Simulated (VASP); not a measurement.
# La6N (Pm-3m) in VASP: further runs

Runs on La6N. Level: PBE. Tasks: single point.

Program: VASP 6.6.1. These are calculated values, not measurements. Logs are shortened: lines on timing, memory, paths and dates and some standing lists are left out, and cuts for length are marked.

**1. The cell of the first run**

Symmetry: Pm-3m, No. 221, cubic system. The conventional cell has a = 6.011 Å, b = 6.011 Å, c = 6.011 Å, α = 90.00°, β = 90.00°, γ = 90.00°. Within 4.0 Å of La (site symmetry 4/mmm) lie 4 La at 3.01 Å and 2 N at 3.01 Å. La (site symmetry 4/mmm) has 4 La at 3.01 Å within 4.0 Å. N (site symmetry m-3m) has 6 La at 3.01 Å within 4.0 Å.

The cell was generated, and may not be a known phase.

**2. Single point, PBE**

INCAR reads:

```
PREC = Accurate
ENCUT = 600
EDIFF = 1E-6
ISMEAR = 0
SIGMA = 0.2
LREAL = False
LASPH = True
NELM = 200
ALGO = Normal
ISIF = 2
LWAVE = False
LCHARG = False
GGA = PE
NBANDS = 44
GGA_COMPAT = False
LMAXMIX = 6
```

KPOINTS reads:

```
Automatic mesh
0
Gamma
  3 3 3
```

POSCAR reads:

```
La6N
1.0
    6.0111854478      0.0000000000      0.0000000000
    0.0000000000      6.0111854478      0.0000000000
    0.0000000000      0.0000000000      6.0111854478
La N
6 1
Direct
    0.0000000000      0.5000000000      0.5000000000
    0.5000000000      0.0000000000      0.5000000000
    0.5000000000      0.5000000000      0.0000000000
    0.5000000000      0.0000000000      0.0000000000
    0.0000000000      0.5000000000      0.0000000000
    0.0000000000      0.0000000000      0.5000000000
    0.5000000000      0.5000000000      0.5000000000
```

Potentials or basis: VASP PAW PBE potentials, release 64 (La, N).

Run with:

```console
$ cat potpaw_PBE.64/La/POTCAR potpaw_PBE.64/N/POTCAR > POTCAR
$ mpirun -np 1 vasp_std > vasp.out
```

OUTCAR:

```text
PREC = Accurate
   ENCUT = 600
   EDIFF = 1E-6
   ISMEAR = 0
   LREAL = False
   LASPH = True
   NELM = 200
   ISIF = 2
   GGA = PE

 ion  position               nearest neighbor table
   1  0.000  0.500  0.500-   5 3.01   6 3.01   5 3.01   6 3.01
   2  0.500  0.000  0.500-   4 3.01   6 3.01   4 3.01   6 3.01
   3  0.500  0.500  0.000-   4 3.01   5 3.01   4 3.01   5 3.01
   4  0.500  0.000  0.000-   2 3.01   3 3.01   2 3.01   3 3.01
   5  0.000  0.500  0.000-   1 3.01   3 3.01   1 3.01   3 3.01
   6  0.000  0.000  0.500-   1 3.01   2 3.01   1 3.01   2 3.01
   7  0.500  0.500  0.500-

  LATTYP: Found a simple cubic cell.
 ALAT       =     6.0111854478

  Lattice vectors:

 A1 = (   6.0111854478,   0.0000000000,   0.0000000000)
 A2 = (   0.0000000000,   6.0111854478,   0.0000000000)
 A3 = (   0.0000000000,   0.0000000000,   6.0111854478)

Analysis of symmetry for initial positions (statically):
=====================================================================
 Subroutine PRICEL returns:
 Original cell was already a primitive cell.

 Routine SETGRP: Setting up the symmetry group for a
 simple cubic supercell.

 Subroutine GETGRP returns: Found 48 space group operations
 (whereof 48 operations were pure point group operations)
 out of a pool of 48 trial point group operations.

The static configuration has the point symmetry O_h .

Analysis of symmetry for dynamics (positions and initial velocities):
=====================================================================
 Subroutine PRICEL returns:
 Original cell was already a primitive cell.

 Routine SETGRP: Setting up the symmetry group for a
 simple cubic supercell.

 Subroutine GETGRP returns: Found 48 space group operations
 (whereof 48 operations were pure point group operations)
 out of a pool of 48 trial point group operations.

The dynamic configuration has the point symmetry O_h .

 Subroutine INISYM returns: Found 48 space group operations
 (whereof 48 operations are pure point group operations),
 and found     1 'primitive' translations

----------------------------------------------------------------------------------------

                                     Primitive cell

  volume of cell :     217.2103

  direct lattice vectors                    reciprocal lattice vectors
     6.011185448  0.000000000  0.000000000     0.166356538  0.000000000  0.000000000
     0.000000000  6.011185448  0.000000000     0.000000000  0.166356538  0.000000000
     0.000000000  0.000000000  6.011185448     0.000000000  0.000000000  0.166356538

  length of vectors
     6.011185448  6.011185448  6.011185448     0.166356538  0.166356538  0.166356538

  position of ions in fractional coordinates (direct lattice)
     0.000000000  0.500000000  0.500000000
     0.500000000  0.000000000  0.500000000
     0.500000000  0.500000000  0.000000000
     0.500000000  0.000000000  0.000000000
     0.000000000  0.500000000  0.000000000
     0.000000000  0.000000000  0.500000000
     0.500000000  0.500000000  0.500000000

  ion indices of the primitive-cell ions
   primitive index   ion index
                 1           1
                 2           2
                 3           3
                 4           4
                 5           5
                 6           6
                 7           7

----------------------------------------------------------------------------------------

 KPOINTS: Automatic mesh

Automatic generation of k-mesh.
 Grid dimensions read from file:
 generate k-points for:    3    3    3

 Generating k-lattice:

  Cartesian coordinates                     Fractional coordinates (reciprocal lattice)
     0.055452179  0.000000000  0.000000000     0.333333333  0.000000000  0.000000000
     0.000000000  0.055452179  0.000000000     0.000000000  0.333333333  0.000000000
     0.000000000  0.000000000  0.055452179     0.000000000  0.000000000  0.333333333

  Length of vectors
     0.055452179  0.055452179  0.055452179

  Shift w.r.t. Gamma in fractional coordinates (k-lattice)
     0.000000000  0.000000000  0.000000000

 Subroutine IBZKPT returns following result:
 ===========================================

 Found      4 irreducible k-points:

 Following reciprocal coordinates:
            Coordinates               Weight
  0.000000  0.000000  0.000000      1.000000
  0.333333  0.000000  0.000000      6.000000
  0.333333  0.333333  0.000000     12.000000
  0.333333  0.333333  0.333333      8.000000
   k-points           NKPTS =      4   k-points in BZ     NKDIM =      4   number of bands    NBANDS=     44
   number of dos      NEDOS =    301   number of ions     NIONS =      7
   total plane-waves  NPLWV = 110592
   dimension x,y,z NGX =    48 NGY =   48 NGZ =   48
   dimension x,y,z NGXF=    96 NGYF=   96 NGZF=   96
   ions per type =               6   1
   NGX,Y,Z   is equivalent  to a cutoff of  13.27, 13.27, 13.27 a.u.
   NGXF,Y,Z  is equivalent  to a cutoff of  26.55, 26.55, 26.55 a.u.
 SYSTEM =  unknown system
   PREC   = accura    normal or accurate (medium, high low for compatibility)
   ISTART =      0    job   : 0-new  1-cont  2-samecut
   ICHARG =      2    charge: 1-file 2-atom 10-const
   ISPIN  =      1    spin polarized calculation?
   LNONCOLLINEAR =      F non collinear calculations
   LSORBIT =      F    spin-orbit coupling
   LASPH  =      T    aspherical Exc in radial PAW
   ENCUT  =  600.0 eV  44.10 Ry    6.64 a.u.  12.01 12.01 12.01*2*pi/ulx,y,z
   NELM   =    200;   NELMIN=  2; NELMDL= -5     # of ELM steps
   EDIFF  = 0.1E-05   stopping-criterion for ELM
   LREAL  =      F    real-space projection
   EDIFFG = 0.1E-04   stopping-criterion for IOM
   NSW    =      0    number of steps for IOM
   IBRION =     -1    ionic relax: 0-MD 1-quasi-New 2-CG
   NFREE  =      0    steps in history (QN), initial steepest desc. (CG)
   ISIF   =      2    stress and relaxation
   ISYM   =      2    0-nonsym 1-usesym 2-fastsym
   POTIM  = 0.5000    time-step for ionic-motion
   TEBEG  =    0.0;   TEEND  =   0.0 temperature during run
   PSTRESS=    0.0 pullay stress
   NELECT =      71.0000    total number of electrons
   NUPDOWN=      -1.0000    fix difference up-down
   EMIN   =  10.00;   EMAX   =-10.00  energy-range for DOS
   EFERMI =   0.00;   METHOD = LEGACY
   ISMEAR =     0;   SIGMA  =   0.20  broadening in eV -4-tet -1-fermi 0-gaus
   EFERMI_NEDOS =   21; number of points for ismear=-14 and -15
   IALGO  =     38    algorithm
   IMIX   =      4    mixing-type and parameters
     AMIX     =   0.40;   BMIX     =  1.00
     AMIX_MAG =   1.60;   BMIX_MAG =  1.00
  volume/ion in A,a.u.               =      31.03       209.40
  Fermi-wavevector in a.u.,A,eV,Ry     =   1.127719  2.131080 17.303205  1.271750
  Thomas-Fermi vector in A             =   2.264406
   LORBIT       =      0    0 simple, 1 ext, 2 COOP (PROOUT), +10 PAW based schemes
   GGA     = PE    functional components
   LHFCALC =     F    Hartree Fock is set to
   AEXX    =    0.0000 exact exchange contribution
   IVDW    =     0    specifies the selected vdW correction
   LEPSILON=     F    determine dielectric tensor
   LRPA    =     F    only Hartree local field effects (RPA)
 non-spin polarized calculation
 Gauss-broadening in eV      SIGMA  =   0.20
  energy-cutoff  :      600.00
  volume of cell :      217.21
 maximum number of plane-waves:      7256
   NGX = 25   NGY = 25   NGZ = 25

 number of electron      70.9999996 magnetization

 Free energy of the ion-electron system (eV)
  ---------------------------------------------------
  ext. energy  EPLUGINS =         0.00000000
  ---------------------------------------------------
  free energy    TOTEN  =       -33.30113008 eV

  energy without entropy =      -33.11074523  energy(sigma->0) =      -33.20593765

 E-fermi :   7.8299     XC(G=0):  -9.7432

 val. band max:        7.8296126992   @ k =   0.3333   0.0000   0.0000
 cond. band min:       7.8305969377   @ k =   0.0000   0.0000   0.0000
 fundamental gap:      0.0009842385
 Fermi energy:         7.8299407190

 k-point     1 :       0.0000    0.0000    0.0000
  band No.  band energies     occupation
      1     -25.2927      2.00000
      2     -24.9753      2.00000
      3     -24.9753      2.00000
      4     -24.3114      2.00000
      5     -24.3114      2.00000
      6     -24.0434      2.00000
[... 36 lines left out ...]
     43       9.1837      0.00000
     44       9.2079      0.00000

 k-point     2 :       0.3333    0.0000    0.0000
  band No.  band energies     occupation
      1     -25.2002      2.00000
      2     -25.0393      2.00000
      3     -24.8561      2.00000
      4     -24.4537      2.00000
      5     -24.2688      2.00000
      6     -24.1378      2.00000
[... 36 lines left out ...]
     43       9.1982      0.00000
     44       9.2618      0.00000

 k-point     3 :       0.3333    0.3333    0.0000
  band No.  band energies     occupation
      1     -25.1090      2.00000
      2     -24.9935      2.00000
      3     -24.8403      2.00000
      4     -24.4957      2.00000
      5     -24.3286      2.00000
      6     -24.2350      2.00000
[... 36 lines left out ...]
     43       9.0003      0.00000
     44       9.1551      0.00000

 k-point     4 :       0.3333    0.3333    0.3333
  band No.  band energies     occupation
      1     -25.0105      2.00000
      2     -24.8738      2.00000
      3     -24.8738      2.00000
      4     -24.4714      2.00000
      5     -24.4714      2.00000
      6     -24.3472      2.00000
[... 36 lines left out ...]
     43       9.0186      0.00000
     44       9.2543      0.00000

------------------------ aborting loop because EDIFF is reached ----------------------------------------

  FORCE on cell =-STRESS in cart. coord.  units (eV):
  Direction    XX          YY          ZZ          XY          YZ          ZX
  --------------------------------------------------------------------------------------
  -------------------------------------------------------------------------------------
  Total       -0.3030845     -0.3030845     -0.3030845      0.0000000      0.0000000      0.0000000
  in kB       -2.2355994     -2.2355994     -2.2355994      0.0000000      0.0000000      0.0000000
  external PRESSURE =      -2.2355994 kB  Pullay stress =       0.0000000 kB

 VOLUME and BASIS-vectors are now :
 -----------------------------------------------------------------------------
  energy-cutoff  :      600.00
  volume of cell :      217.21
      direct lattice vectors                 reciprocal lattice vectors
     6.011185448  0.000000000  0.000000000     0.166356538  0.000000000  0.000000000
     0.000000000  6.011185448  0.000000000     0.000000000  0.166356538  0.000000000
     0.000000000  0.000000000  6.011185448     0.000000000  0.000000000  0.166356538

 POSITION                                       TOTAL-FORCE (eV/Angst)
 -----------------------------------------------------------------------------------
      0.00000      3.00559      3.00559         0.000000      0.000000      0.000000
      3.00559      0.00000      3.00559         0.000000      0.000000      0.000000
      3.00559      3.00559      0.00000         0.000000      0.000000      0.000000
      3.00559      0.00000      0.00000         0.000000      0.000000      0.000000
      0.00000      3.00559      0.00000         0.000000      0.000000      0.000000
      0.00000      0.00000      3.00559         0.000000      0.000000      0.000000
      3.00559      3.00559      3.00559         0.000000      0.000000      0.000000
 -----------------------------------------------------------------------------------
    total drift:                                0.000000      0.000000      0.000000

  FREE ENERGIE OF THE ION-ELECTRON SYSTEM (eV)
  ---------------------------------------------------
  free  energy   TOTEN  =       -33.3011300751 eV

  energy  without entropy=      -33.1107452260  energy(sigma->0) =      -33.20593765
```

Wall time 2.4 min (1 thread of Intel Xeon 8481C, shared host); peak memory 0.34 GiB.

What came out:

| Property | Result |
| --- | --- |
| Free energy | -33.3011 eV |
| Pressure | -0.2 GPa |
| Band gap on the k mesh | zero (an odd number of electrons rules out a gap without spin polarisation) |

Caveat: spin-orbit coupling is left out, which moves the levels of the heavy elements.

**3. Single point, PBE**

This run uses another cell than the first one, of 31.15 Å³/atom.

INCAR reads:

```
SYSTEM = La6N
  PREC = Accurate
  ENCUT = 600
  EDIFF = 1E-6
  ISMEAR = 0
  SIGMA = 0.2
  LREAL = .False.
  LASPH = .True.
  NELM = 200
  ALGO = Normal
  ISIF = 2
  LWAVE = .False.
  LCHARG = .True.
  GGA = PE
  LELF = .True.
  LVHAR = .True.
  NBANDS = 44
  GGA_COMPAT = .False.
  LMAXMIX = 6
```

KPOINTS reads:

```
regular mesh
0
Gamma
  3 3 3
  0 0 0
```

POSCAR reads:

```
La6N
1.0
    6.0187653000      0.0000000000      0.0000000000
    0.0000000000      6.0187653000      0.0000000000
    0.0000000000      0.0000000000      6.0187653000
La N
6 1
Direct
    0.0000000000      0.5000000000      0.5000000000
    0.5000000000      0.0000000000      0.5000000000
    0.5000000000      0.5000000000      0.0000000000
    0.5000000000      0.0000000000      0.0000000000
    0.0000000000      0.5000000000      0.0000000000
    0.0000000000      0.0000000000      0.5000000000
    0.0000000000      0.0000000000      0.0000000000
```

Potentials or basis: VASP PAW PBE potentials, release 64 (La, N).

Run with:

```console
$ cat potpaw_PBE.64/La/POTCAR potpaw_PBE.64/N/POTCAR > POTCAR
$ mpirun -np 1 vasp_std > vasp.out
```

Run time: 2.1 min. Hardware: 1 thread of Intel Xeon (Emerald Rapids), shared host; peak memory 0.34 GiB.

It converged, with:

| Item | Value |
| --- | --- |
| Free energy | -33.2998 eV |
| Pressure | -0.4 GPa |
| Band gap on the k mesh | zero (an odd number of electrons rules out a gap without spin polarisation) |

Levels at points of the mesh, in eV from the Fermi level:
```csv
k point,band 32,band 33,band 34,band 35,band 36,band 37,band 38,band 39,band 40,band 41
"(0.00, 0.00, 0.00)",-0.81,-0.79,-0.79,-0.72,-0.64,-0.64,-0.64,-0.01,-0.01,0.16
```

Caveat: spin-orbit coupling is left out, which moves the levels of the heavy elements.
